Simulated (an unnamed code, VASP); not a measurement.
One calculation of C, two programs

File INCAR:

```
SYSTEM = C
  ALGO = Normal
  EDIFF = 1E-7
  ENCUT = 520
  ISIF = 2
  ISMEAR = 0
  LASPH = .True.
  LCHARG = .False.
  LREAL = .False.
  LWAVE = .False.
  NBANDS = 16
  NELM = 60
  PREC = Accurate
  SIGMA = 0.15
```

File KPOINTS:

```
k-points
0
Gamma
  18 18 2
  0 0 0
```

POSCAR

```
C
1.0
    2.4446025229      0.0000000000      0.0000000000
   -1.2223012614      2.1170878870      0.0000000000
    0.0000000000      0.0000000000     24.1078379870
C
4
Direct
    0.0047234695      0.0094469389      0.5687751440
   -0.0047234695     -0.0094469389      0.4312248560
    0.3380565944      0.6761131887      0.4312002200
    0.6619434056      0.3238868113      0.5687997800
```

Input for the unnamed code:

```yaml
crystal:
  lattice:
    - [2.4446025229, 0.0, 0.0]
    - [-1.2223012614, 2.117087887, 0.0]
    - [0.0, 0.0, 24.107837987]
  atoms:
    - { symbol: C, position: [0.0047234695, 0.0094469389, 0.568775144] }
    - { symbol: C, position: [-0.0047234695, -0.0094469389, 0.431224856] }
    - { symbol: C, position: [0.3380565944, 0.6761131887, 0.43120022] }
    - { symbol: C, position: [0.6619434056, 0.3238868113, 0.56879978] }
basis:
  ecutwfc: 520.0
kpoints:
  mp_grid: { grid: [18, 18, 2] }
hamiltonian:
  xc: lda
  pseudopotentials: { kind: paw, paw: { folder: soft_1 } }
scf:
  occupations: { method: gaussian, width: 0.15 }
output:
  forces: true
  stress: true
  eigenvalues: true
```

Change from the starting cell: mode 4 frozen in at -0.000 Å and mode 10 at +0.020 Å (largest displacements).

Alike in both runs: task single point; functional LDA; k mesh 18 × 18 × 2; occupations gaussian, width 0.15 eV; no spin polarisation.

|  | VASP | unnamed code |
| --- | --- | --- |
| version | VASP 6.6.1 | unnamed code |
| potentials or method | VASP PAW LDA potentials, release 64 (C) | scalar-relativistic, plane waves, PAW |
| plane-wave cutoff (eV) | 520 | 520 |
| valence electrons in the cell | 16 | 16 |

```csv
,VASP,unnamed code,unnamed code less VASP
gap on the k mesh at the Fermi level (eV),0.25,0.25,+0.001
least direct gap on the mesh (eV),0.25,0.25,+0.001
rms of the force components (eV/Å),1.231,1.233,+0.0018
```

The unnamed code warns that its potentials were made for another functional, while VASP's fit it. LDA's correlation is that of Perdew and Zunger in VASP and of Perdew and Wang (1992) in the unnamed code. Atom by atom the forces differ by 0.002 eV/Å (rms over components).

Run times:

|  | unnamed code | VASP |
| --- | --- | --- |
| wall time | 18 s | not given |
| run on | 2 threads | 1 core |
| processor | Arm Neoverse N1 | Intel Xeon 6975P-C (Granite Rapids) |
| launch command | `dft run input.yaml --threads 2 --pin off --max-ram 4096MiB --backend cpu --events-out ev --progress --plain --runs-dir out` | `mpirun -np 1 vasp_std > vasp.out` |

Each time is that of a single run on a host shared with other jobs, which can slow it. A time includes anything else that the run computed. The unnamed code was a development build.
